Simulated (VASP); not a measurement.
Input of a VASP 6.6.1 run:

The input INCAR:

```
PREC = Accurate ; ENCUT = 500
EDIFF = 1E-6 ; ISMEAR = -4
SIGMA = 0.15 ; LREAL = F
LASPH = T ; NELM = 120
ALGO = Normal ; ISIF = 2
LWAVE = F ; LCHARG = T
GGA = PE ; IVDW = 13
LELF = T ; LVHAR = T
NBANDS = 18 ; GGA_COMPAT = F
```

File KPOINTS:

```
regular mesh
0
Gamma
  24 24 5
```

Contents of POSCAR:

```
Al
1.0
    1.9913628294     -1.9913628294      0.0000000000
    1.9913628294      0.0000000000     -1.9913628294
    8.3984640194      8.3984640194      8.3984640194
Al
6
Direct
    0.6666666667      0.6666666667      0.0790209794
    0.0000000000      0.0000000000      0.8693888470
    0.3333333333      0.3333333333      0.2370945529
    0.6666666667      0.6666666667      0.5532416999
    0.0000000000      0.0000000000      0.3951681264
    0.3333333333      0.3333333333      0.7113152735
```

Potentials or basis: VASP PAW PBE potentials, release 64 (Al).

Command:

```console
$ cat potpaw_PBE.64/Al/POTCAR > POTCAR
$ mpirun -np 1 vasp_std > vasp.out
```

(1) Estimate the band gap on the k mesh.

(2) Estimate the pressure.

(3) Estimate the dispersion energy per atom.

Answers

(1) zero (bands 9 and 10 overlap by 4.51 eV).

(2) -1.6 GPa.

(3) -0.342 eV.

Caveat: tetrahedron occupations give inexact forces and stress in metals.

Timing: the PBE+D4 single point behind this (6 atoms in its input) took 7.3 min of wall time on one MPI rank of virtual AMD Turin. The host was shared, so the time is rough.
